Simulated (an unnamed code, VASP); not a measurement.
Hg: VASP beside the unnamed code

INCAR

```
PREC = Accurate ; ENCUT = 600
EDIFF = 1E-6 ; ISMEAR = 0
SIGMA = 0.1 ; LREAL = False
LASPH = True ; NELM = 100
ALGO = Normal ; ISIF = 3
LWAVE = False ; LCHARG = False
GGA = PS ; IBRION = 2
NSW = 100 ; EDIFFG = -0.01
```

The input KPOINTS:

```
regular mesh
0
Gamma
  9 9 12
```

Contents of POSCAR:

```
Hg
1.0
    5.9269821055      0.0000000000      0.0000000000
   -2.9634910528      5.1329170711      0.0000000000
    0.0000000000      0.0000000000      3.6334977255
Hg
3
Direct
    0.0000000000      0.0000000000      0.0000000000
    0.3333333333      0.6666666667      0.5000000000
    0.6666666667      0.3333333333      0.5000000000
```

Input for the unnamed code:

```yaml
crystal:
  lattice:
    - [5.9269821055, 0.0, 0.0]
    - [-2.9634910528, 5.1329170711, 0.0]
    - [0.0, 0.0, 3.6334977255]
  atoms:
    - { symbol: Hg, position: [0.0, 0.0, 0.0] }
    - { symbol: Hg, position: [0.3333333333, 0.6666666667, 0.5] }
    - { symbol: Hg, position: [0.6666666667, 0.3333333333, 0.5] }
basis:
  ecutwfc: 420
kpoints:
  mp_grid: { grid: [9, 9, 12] }
hamiltonian:
  xc: pbesol
scf:
  occupations: { method: gaussian, width: 0.1 }
output:
  forces: true
  stress: true
  eigenvalues: true
relax:
  adjacent_minimum: "off"
  f_tol: 0.01
  max_steps: 80
  cell: { stress_tol: 0.05 }
```

Alike in both runs: task relaxation of cell and atoms; functional PBEsol; k mesh 9 × 9 × 12; occupations gaussian, width 0.1 eV; no spin polarisation.

|  | VASP | unnamed code |
| --- | --- | --- |
| version | VASP 6.6.1 | unnamed code |
| potentials or method | VASP PAW PBE potentials, release 64 (Hg), cutoff 600 eV | scalar-relativistic, plane waves, PAW |
| valence electrons in the cell | 36 | 60 |

```tsv
	VASP	unnamed code	unnamed code less VASP
gap on the k mesh at the Fermi level, each at its own relaxed structure (eV)	none	none	-
relaxed volume (Å³/atom)	24.47	24.23	-0.247
relaxed length of the cell vector where the two differ most in proportion (Å)	3.093	3.079	-0.0140
```

VASP's potentials were made for PBE, not for PBEsol. A gap of «none» marks a metal or a gap that the smearing closes. VASP's potentials hold 36 valence electrons a cell and the unnamed code's 60, so a difference there can come from the potentials and not from the codes.

Spin-orbit coupling is off throughout. Noted on VASP's run: the volume moved by over 15 %.
